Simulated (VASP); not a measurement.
# Ga4As3P in VASP: a series of runs

The runs below take Ga4As3P through single point, relaxation of cell and atoms, with PBE.

All numbers are computed with VASP 6.6.1; they aren't measurements. Logs are shortened: lines on timing, memory, paths and dates and some standing lists are left out, and cuts for length are marked.

## Step 1: The cell of the first run

The structure is tetragonal, space group P-4m2 (No. 115). The conventional cell has a = 4.019 Å, b = 4.019 Å, c = 11.371 Å, α = 90.00°, β = 90.00°, γ = 90.00°. Ga (site symmetry 2mm) has 2 P at 2.42 Å and 2 As at 2.48 Å within 3.2 Å. Ga (site symmetry 2mm) has 4 As at 2.48 Å within 3.3 Å. P (site symmetry -4m2) has 4 Ga at 2.42 Å within 3.2 Å. Within 3.3 Å of As (site symmetry -4m2) lie 4 Ga at 2.48 Å. As (site symmetry 2mm) has 4 Ga at 2.48 Å within 3.3 Å.

## Step 2: Single point, PBE

Input file INCAR:

```
PREC = Accurate ; ENCUT = 520
EDIFF = 1E-6 ; ISMEAR = 0
SIGMA = 0.1 ; LREAL = F
LASPH = T ; NELM = 100
ALGO = Normal ; ISIF = 2
LWAVE = F ; LCHARG = T
GGA = PE ; LELF = T
LVHAR = T ; NBANDS = 46
```

Input file KPOINTS:

```
regular mesh
0
Gamma
  4 4 2
```

Input file POSCAR:

```
Ga4As3P
1.0
    4.0188733388      0.0000000000      0.0000000000
    0.0000000000      4.0188733388      0.0000000000
    0.0000000000      0.0000000000     11.3713468086
Ga P As
4 1 3
Direct
    0.5000000000      1.0000000000      0.6181456499
    0.0000000000      0.5000000000      0.8725962315
    0.5000000000      1.0000000000      0.1274037685
    1.0000000000      0.5000000000      0.3818543501
    0.0000000000      0.0000000000      0.5000000000
    0.0000000000      0.0000000000      0.0000000000
    0.5000000000      0.5000000000      0.2545708365
    0.5000000000      0.5000000000      0.7454291635
```

Potentials or basis: VASP PAW PBE potentials, release 64 (Ga_d, P, As).

Launch:

```console
> cat potpaw_PBE.64/Ga_d/POTCAR potpaw_PBE.64/P/POTCAR potpaw_PBE.64/As/POTCAR > POTCAR
> mpirun -np 1 vasp_std > vasp.out
```

OUTCAR:

```text
PREC = Accurate
   ENCUT = 520
   EDIFF = 1E-6
   ISMEAR = 0
   LREAL = F
   LASPH = T
   NELM = 100
   ISIF = 2
   GGA = PE

 ion  position               nearest neighbor table
   1  0.500  0.000  0.618-   5 2.42   5 2.42   8 2.48   8 2.48
   2  0.000  0.500  0.873-   8 2.48   8 2.48   6 2.48   6 2.48
   3  0.500  0.000  0.127-   7 2.48   7 2.48   6 2.48   6 2.48
   4  0.000  0.500  0.382-   5 2.42   5 2.42   7 2.48   7 2.48
   5  0.000  0.000  0.500-   1 2.42   4 2.42   4 2.42   1 2.42
   6  0.000  0.000  0.000-   2 2.48   3 2.48   2 2.48   3 2.48
   7  0.500  0.500  0.255-   3 2.48   3 2.48   4 2.48   4 2.48
   8  0.500  0.500  0.745-   2 2.48   2 2.48   1 2.48   1 2.48

  LATTYP: Found a simple tetragonal cell.
 ALAT       =     4.0188733388
 C/A-ratio  =     2.8294862390

  Lattice vectors:

 A1 = (   4.0188733388,   0.0000000000,   0.0000000000)
 A2 = (   0.0000000000,   4.0188733388,   0.0000000000)
 A3 = (   0.0000000000,   0.0000000000,  11.3713468086)

Analysis of symmetry for initial positions (statically):
=====================================================================
 Subroutine PRICEL returns:
 Original cell was already a primitive cell.

 Routine SETGRP: Setting up the symmetry group for a
 simple tetragonal supercell.

 Subroutine GETGRP returns: Found  8 space group operations
 (whereof  8 operations were pure point group operations)
 out of a pool of 16 trial point group operations.

The static configuration has the point symmetry D_2d.

Analysis of symmetry for dynamics (positions and initial velocities):
=====================================================================
 Subroutine PRICEL returns:
 Original cell was already a primitive cell.

 Routine SETGRP: Setting up the symmetry group for a
 simple tetragonal supercell.

 Subroutine GETGRP returns: Found  8 space group operations
 (whereof  8 operations were pure point group operations)
 out of a pool of 16 trial point group operations.

The dynamic configuration has the point symmetry D_2d.

 Subroutine INISYM returns: Found  8 space group operations
 (whereof  8 operations are pure point group operations),
 and found     1 'primitive' translations

----------------------------------------------------------------------------------------

                                     Primitive cell

  volume of cell :     183.6625

  direct lattice vectors                    reciprocal lattice vectors
     4.018873339  0.000000000  0.000000000     0.248825956  0.000000000  0.000000000
     0.000000000  4.018873339  0.000000000     0.000000000  0.248825956  0.000000000
     0.000000000  0.000000000 11.371346809     0.000000000  0.000000000  0.087940331

  length of vectors
     4.018873339  4.018873339 11.371346809     0.248825956  0.248825956  0.087940331

  position of ions in fractional coordinates (direct lattice)
     0.500000000  0.000000000  0.618145650
     0.000000000  0.500000000  0.872596231
     0.500000000  0.000000000  0.127403769
     0.000000000  0.500000000  0.381854350
     0.000000000  0.000000000  0.500000000
     0.000000000  0.000000000  0.000000000
     0.500000000  0.500000000  0.254570837
     0.500000000  0.500000000  0.745429163

  ion indices of the primitive-cell ions
   primitive index   ion index
                 1           1
                 2           2
                 3           3
                 4           4
                 5           5
                 6           6
                 7           7
                 8           8

----------------------------------------------------------------------------------------

 KPOINTS: regular mesh

Automatic generation of k-mesh.
 Grid dimensions read from file:
 generate k-points for:    4    4    2

 Generating k-lattice:

  Cartesian coordinates                     Fractional coordinates (reciprocal lattice)
     0.062206489  0.000000000  0.000000000     0.250000000  0.000000000  0.000000000
     0.000000000  0.062206489  0.000000000     0.000000000  0.250000000  0.000000000
     0.000000000  0.000000000  0.043970165     0.000000000  0.000000000  0.500000000

  Length of vectors
     0.062206489  0.062206489  0.043970165

  Shift w.r.t. Gamma in fractional coordinates (k-lattice)
     0.000000000  0.000000000  0.000000000

 Subroutine IBZKPT returns following result:
 ===========================================

 Found     12 irreducible k-points:

 Following reciprocal coordinates:
            Coordinates               Weight
  0.000000  0.000000  0.000000      1.000000
  0.250000  0.000000  0.000000      4.000000
  0.500000  0.000000  0.000000      2.000000
  0.250000  0.250000  0.000000      4.000000
  0.500000  0.250000  0.000000      4.000000
  0.500000  0.500000  0.000000      1.000000
  0.000000  0.000000  0.500000      1.000000
  0.250000  0.000000  0.500000      4.000000
  0.500000  0.000000  0.500000      2.000000
  0.250000  0.250000  0.500000      4.000000
[... 103 lines left out ...]
     45       9.1891      0.00000
     46       9.2046      0.00000

 k-point     4 :       0.2500    0.2500    0.0000
  band No.  band energies     occupation
      1     -11.0756      2.00000
      2     -11.0552      2.00000
      3     -11.0541      2.00000
      4     -11.0320      2.00000
      5     -10.9829      2.00000
      6     -10.9801      2.00000
[... 38 lines left out ...]
     45       9.2220      0.00000
     46       9.4070      0.00000

 k-point     5 :       0.5000    0.2500    0.0000
  band No.  band energies     occupation
      1     -11.0771      2.00000
      2     -11.0757      2.00000
      3     -11.0645      2.00000
      4     -11.0443      2.00000
      5     -10.9752      2.00000
      6     -10.9749      2.00000
[... 38 lines left out ...]
     45       9.4287      0.00000
     46      10.0850      0.00000

 k-point     6 :       0.5000    0.5000    0.0000
  band No.  band energies     occupation
      1     -11.0910      2.00000
      2     -11.0902      2.00000
      3     -11.0758      2.00000
      4     -11.0565      2.00000
      5     -10.9647      2.00000
      6     -10.9597      2.00000
[... 38 lines left out ...]
     45       9.1285      0.00000
     46       9.1764      0.00000

 k-point     7 :       0.0000    0.0000    0.5000
  band No.  band energies     occupation
      1     -11.0821      2.00000
      2     -11.0565      2.00000
      3     -11.0086      2.00000
      4     -11.0011      2.00000
      5     -11.0011      2.00000
      6     -10.9874      2.00000
[... 38 lines left out ...]
     45       8.3383      0.00000
     46       8.3448      0.00000

 k-point     8 :       0.2500    0.0000    0.5000
  band No.  band energies     occupation
      1     -11.0742      2.00000
      2     -11.0549      2.00000
      3     -11.0296      2.00000
      4     -11.0155      2.00000
      5     -10.9970      2.00000
      6     -10.9808      2.00000
[... 38 lines left out ...]
     45       8.4086      0.00000
     46       8.5256      0.00000

 k-point     9 :       0.5000    0.0000    0.5000
  band No.  band energies     occupation
      1     -11.0652      2.00000
      2     -11.0648      2.00000
      3     -11.0472      2.00000
      4     -11.0319      2.00000
      5     -10.9895      2.00000
      6     -10.9851      2.00000
[... 38 lines left out ...]
     45       8.5691      0.00000
     46       8.6727      0.00000

 k-point    10 :       0.2500    0.2500    0.5000
  band No.  band energies     occupation
      1     -11.0745      2.00000
      2     -11.0593      2.00000
      3     -11.0521      2.00000
      4     -11.0306      2.00000
      5     -10.9831      2.00000
      6     -10.9800      2.00000
[... 38 lines left out ...]
     45       8.9764      0.00000
     46       9.0836      0.00000

 k-point    11 :       0.5000    0.2500    0.5000
  band No.  band energies     occupation
      1     -11.0769      2.00000
      2     -11.0749      2.00000
      3     -11.0658      2.00000
      4     -11.0448      2.00000
      5     -10.9748      2.00000
      6     -10.9741      2.00000
[... 38 lines left out ...]
     45       9.5927      0.00000
     46      10.0076      0.00000

 k-point    12 :       0.5000    0.5000    0.5000
  band No.  band energies     occupation
      1     -11.0895      2.00000
      2     -11.0877      2.00000
      3     -11.0800      2.00000
      4     -11.0581      2.00000
      5     -10.9623      2.00000
      6     -10.9590      2.00000
[... 38 lines left out ...]
     45      11.6146      0.00000
     46      11.7824      0.00000

------------------------ aborting loop because EDIFF is reached ----------------------------------------

  FORCE on cell =-STRESS in cart. coord.  units (eV):
  Direction    XX          YY          ZZ          XY          YZ          ZX
  --------------------------------------------------------------------------------------
  -------------------------------------------------------------------------------------
  Total        0.5941107      0.5941107     -0.5429766      0.0000000      0.0000000      0.0000000
  in kB        5.1827159      5.1827159     -4.7366483      0.0000000      0.0000000      0.0000000
  external PRESSURE =       1.8762612 kB  Pullay stress =       0.0000000 kB

 VOLUME and BASIS-vectors are now :
 -----------------------------------------------------------------------------
  energy-cutoff  :      520.00
  volume of cell :      183.66
      direct lattice vectors                 reciprocal lattice vectors
     4.018873339  0.000000000  0.000000000     0.248825956  0.000000000  0.000000000
     0.000000000  4.018873339  0.000000000     0.000000000  0.248825956  0.000000000
     0.000000000  0.000000000 11.371346809     0.000000000  0.000000000  0.087940331

 POSITION                                       TOTAL-FORCE (eV/Angst)
 -----------------------------------------------------------------------------------
      2.00944      0.00000      7.02915        -0.000000      0.000000     -0.006492
      0.00000      2.00944      9.92259        -0.000000      0.000000      0.001549
      2.00944      0.00000      1.44875         0.000000      0.000000     -0.001549
      0.00000      2.00944      4.34220        -0.000000      0.000000      0.006492
      0.00000      0.00000      5.68567         0.000000      0.000000     -0.000000
      0.00000      0.00000      0.00000         0.000000      0.000000     -0.000000
      2.00944      2.00944      2.89481         0.000000     -0.000000      0.005330
      2.00944      2.00944      8.47653         0.000000     -0.000000     -0.005330
 -----------------------------------------------------------------------------------
    total drift:                                0.000000      0.000000     -0.000000

  FREE ENERGIE OF THE ION-ELECTRON SYSTEM (eV)
  ---------------------------------------------------
  free  energy   TOTEN  =       -33.6656790369 eV

  energy  without entropy=      -33.6656566245  energy(sigma->0) =      -33.66566783
```

Run time: 52 s. Hardware: 1 thread of Intel Xeon 6975P-C (Granite Rapids), shared host; peak memory 0.31 GiB.

Results:

- Free energy: -33.6657 eV
- Pressure: 0.2 GPa
- Largest force: 0.006 eV/Å
- Band gap on the k mesh: 0.47 eV

Forces on the atoms (eV/Å):
```
Ga   0.000  0.000 -0.006
Ga   0.000  0.000  0.002
Ga   0.000  0.000 -0.002
Ga   0.000  0.000  0.006
P    0.000  0.000  0.000
As   0.000  0.000  0.000
As   0.000  0.000  0.005
As   0.000  0.000 -0.005
```

Stress tensor (GPa, compression positive):
```
 0.52  0.00  0.00
 0.00  0.52  0.00
 0.00  0.00 -0.47
```

Caveat: semilocal functionals underestimate gaps, and a narrow one can read as zero.

## Step 3: Single point, PBE

Input file INCAR:

```
SYSTEM = Ga4As3P
ALGO = Normal ; EDIFF = 1E-6
ENCUT = 520 ; GGA = PE
ISIF = 2 ; ISMEAR = 0
LASPH = .TRUE. ; LCHARG = .FALSE.
LREAL = .FALSE. ; LWAVE = .FALSE.
NBANDS = 46 ; NELM = 80
PREC = Accurate ; SIGMA = 0.1
```

Input file KPOINTS:

```
k-points
0
G
  4 4 2
  0 0 0
```

Input file POSCAR:

```
Ga4As3P
1.0
    4.0412758553     -0.0002269528     -0.0002474849
   -0.0002223728      4.0418229988     -0.0001347064
   -0.0001253970      0.0013317936     11.2479959198
Ga P As
4 1 3
Direct
    0.5000277447      0.9999968091      0.6181622181
    0.0000081773      0.5000057648      0.8726162756
    0.5000365413      1.0000417842      0.1273846914
    0.9999685807      0.4999740097      0.3818559364
    0.0000029940     -0.0000194496      0.4999981960
    0.0000214278     -0.0000124841     -0.0000069288
    0.4999441169      0.5000151230      0.2545764465
    0.4999904171      0.4999984430      0.7454131647
```

Potentials or basis: VASP PAW PBE potentials, release 64 (Ga_d, P, As).

Launch:

```console
> cat potpaw_PBE.64/Ga_d/POTCAR potpaw_PBE.64/P/POTCAR potpaw_PBE.64/As/POTCAR > POTCAR
> mpirun -np 1 vasp_std > vasp.out
```

It took 76 s on 1 thread of Intel Xeon 6975P-C (Granite Rapids), shared host; peak memory 0.34 GiB.

It converged, with:

| Quantity | Value |
| --- | --- |
| Free energy | -33.6718 eV |
| Pressure | 0.2 GPa |
| Largest force | 0.012 eV/Å |
| Band gap on the k mesh | 0.44 eV |

Forces on the atoms (eV/Å):
```
Ga   0.000  0.000 -0.012
Ga   0.000  0.000 -0.002
Ga   0.000  0.000  0.002
Ga   0.000  0.001  0.011
P    0.000  0.000  0.000
As   0.000  0.000  0.000
As   0.001  0.000  0.004
As   0.000 -0.001 -0.004
```

Levels at points of the mesh, in eV from the valence-band top:
| k point | band 32 | band 33 | band 34 | band 35 | band 36 | band 37 | band 38 | band 39 | band 40 | band 41 |
| --- | --- | --- | --- | --- | --- | --- | --- | --- | --- | --- |
| (0.00, 0.00, 0.00) | -1.56 | -1.56 | -0.05 | -0.05 | 0.00 | 0.44 | 1.42 | 1.46 | 1.93 | 2.02 |
| (0.50, 0.00, 0.00) | -1.13 | -1.07 | -1.07 | -1.05 | -1.04 | 0.97 | 0.98 | 2.48 | 2.73 | 4.47 |
| (0.00, 0.50, 0.00) | -1.13 | -1.07 | -1.07 | -1.05 | -1.04 | 0.97 | 0.98 | 2.48 | 2.73 | 4.47 |
| (0.50, 0.50, 0.00) | -3.21 | -2.60 | -2.53 | -2.53 | -2.49 | 1.45 | 1.69 | 1.72 | 1.72 | 4.53 |
| (0.00, 0.00, 0.50) | -1.87 | -0.78 | -0.78 | -0.57 | -0.57 | 1.29 | 1.45 | 2.11 | 2.28 | 2.28 |
| (0.50, 0.00, 0.50) | -2.16 | -1.65 | -1.10 | -1.07 | -1.07 | 1.84 | 2.04 | 2.04 | 2.09 | 4.46 |
| (0.00, 0.50, 0.50) | -2.16 | -1.65 | -1.10 | -1.07 | -1.07 | 1.84 | 2.04 | 2.04 | 2.09 | 4.46 |
| (0.50, 0.50, 0.50) | -2.95 | -2.95 | -2.95 | -2.86 | -2.84 | 2.48 | 2.62 | 2.67 | 2.79 | 2.79 |

Caveat: semilocal functionals underestimate gaps, and a narrow one can read as zero.

## Step 4: Relaxation of cell and atoms, PBE

This run uses another cell than the first one, of 20.73 Å³/atom.

Input file INCAR:

```
  PREC = Accurate
  ENCUT = 600
  EDIFF = 1E-6
  ISMEAR = 0
  SIGMA = 0.1
  LREAL = False
  LASPH = True
  NELM = 60
  ALGO = Normal
  ISIF = 3
  LWAVE = False
  LCHARG = False
  GGA = PE
  IBRION = 2
  NSW = 90
  EDIFFG = -0.04
```

Input file KPOINTS:

```
regular mesh
0
Gamma
  4 4 2
```

Input file POSCAR:

```
Ga4As3P
1.0
    3.8849205900      0.0000000000      0.0000000000
    0.0000000000      3.8849205900      0.0000000000
    0.0000000000      0.0000000000     10.9882147800
Ga P As
4 1 3
Direct
    0.5000000000      0.0000000000      0.6250000000
    0.0000000000      0.5000000000      0.8750000000
    0.5000000000      0.0000000000      0.1250000000
    0.0000000000      0.5000000000      0.3750000000
    0.0000000000      0.0000000000      0.5000000000
    0.0000000000      0.0000000000      0.0000000000
    0.5000000000      0.5000000000      0.2500000000
    0.5000000000      0.5000000000      0.7500000000
```

Launch:

```console
> cat potpaw_PBE.64/Ga_d/POTCAR potpaw_PBE.64/P/POTCAR potpaw_PBE.64/As/POTCAR > POTCAR
> mpirun -np 1 vasp_std > vasp.out
```

Run time: 5.8 min. Hardware: 1 thread of Intel Xeon 6975P-C (Granite Rapids), shared host; peak memory 0.35 GiB.

It converged, with:

| Quantity | Value |
| --- | --- |
| Free energy | -33.6689 eV |
| Relaxed volume | 22.97 Å³/atom |
| Relaxed cell | a = 4.044 Å, b = 4.044 Å, c = 11.239 Å, α = 90.00°, β = 90.00°, γ = 90.00° |
| Space group after relaxing (to 0.1 Å) | P-4m2 (No. 115) |
| Energy gained by relaxing | 65.5 meV/atom |
| Ionic steps | 10 |
| Pressure after relaxing | 0.1 GPa |
| Largest force after relaxing | 0.037 eV/Å |
| Band gap on the k mesh | 0.44 eV |

Forces on the atoms (eV/Å):
```
Ga   0.000  0.000 -0.037
Ga   0.000  0.000  0.000
Ga   0.000  0.000  0.000
Ga   0.000  0.000  0.037
P    0.000  0.000  0.000
As   0.000  0.000  0.000
As   0.000  0.000 -0.013
As   0.000  0.000  0.013
```

Stress tensor (GPa, compression positive):
```
0.08 0.00 0.00
0.00 0.08 0.00
0.00 0.00 0.18
```

The path:
```
step  energy change (eV)  largest force (eV/Å)  pressure (GPa)  volume (Å³)
   1              0.0000                0.8503            8.77       165.84
   2             -0.4001                0.2075           -2.93       194.59
   3             -0.4945                0.3260           -0.20       184.83
   4             -0.4943                0.3348            0.05       184.44
   5             -0.5067                0.1976            0.03       184.16
   6             -0.5163                0.1623            0.14       183.71
   7             -0.5169                0.1595            0.20       183.56
   8             -0.5219                0.0885           -0.14       184.46
   9             -0.5224                0.0731           -0.26       184.80
  10             -0.5237                0.0375            0.11       183.78
```

Final structure:
```
CELL_PARAMETERS angstrom
4.04366 0.00000 0.00000
0.00000 4.04366 0.00000
0.00000 0.00000 11.23936
ATOMIC_POSITIONS crystal
Ga 0.50000 0.00000 0.61830
Ga 0.00000 0.50000 0.87258
Ga 0.50000 0.00000 0.12742
Ga 0.00000 0.50000 0.38170
P 0.00000 0.00000 0.50000
As 0.00000 0.00000 0.00000
As 0.50000 0.50000 0.25466
As 0.50000 0.50000 0.74534
```

Levels at points of the mesh, in eV from the valence-band top:
| k point | band 34 | band 35 | band 36 | band 37 | band 38 | band 39 |
| --- | --- | --- | --- | --- | --- | --- |
| (0.00, 0.00, 0.00) | -0.06 | -0.06 | 0.00 | 0.44 | 1.42 | 1.46 |
| (0.50, 0.00, 0.00) | -1.07 | -1.05 | -1.05 | 0.96 | 0.97 | 2.48 |
| (0.50, 0.50, 0.00) | -2.53 | -2.53 | -2.50 | 1.45 | 1.69 | 1.72 |
| (0.00, 0.00, 0.50) | -0.78 | -0.58 | -0.58 | 1.28 | 1.44 | 2.10 |
| (0.50, 0.00, 0.50) | -1.11 | -1.08 | -1.08 | 1.84 | 2.03 | 2.03 |
| (0.50, 0.50, 0.50) | -2.95 | -2.87 | -2.85 | 2.49 | 2.62 | 2.68 |

Caveat: semilocal functionals underestimate gaps, and a narrow one can read as zero.

## Step 5: The runs side by side

```tsv
task	cell	cutoff (eV)	gap on the mesh (eV)	pressure (GPa)	largest force (eV/Å)
single point	a = 4.019, b = 4.019, c = 11.371 Å, 8 atoms, atomic positions A	520	0.47	0.2	0.01
single point	a = 4.041, b = 4.042, c = 11.248 Å, 8 atoms, atomic positions A	520	0.44	0.2	0.01
relaxation of cell and atoms	relaxed from a = 3.885, b = 3.885, c = 10.988 Å, 8 atoms, atomic positions B	600	0.44	0.1	0.04
```

Alike in all rows: level PBE; potentials or basis VASP PAW PBE potentials, release 64 (Ga_d, P, As); no spin polarisation; k mesh 4 × 4 × 2; smearing gaussian 0.1 eV.

Caveats: semilocal functionals underestimate gaps, and a narrow one can read as zero.

Total energies depend on the potentials used, so only differences within one code and one set of settings carry meaning.
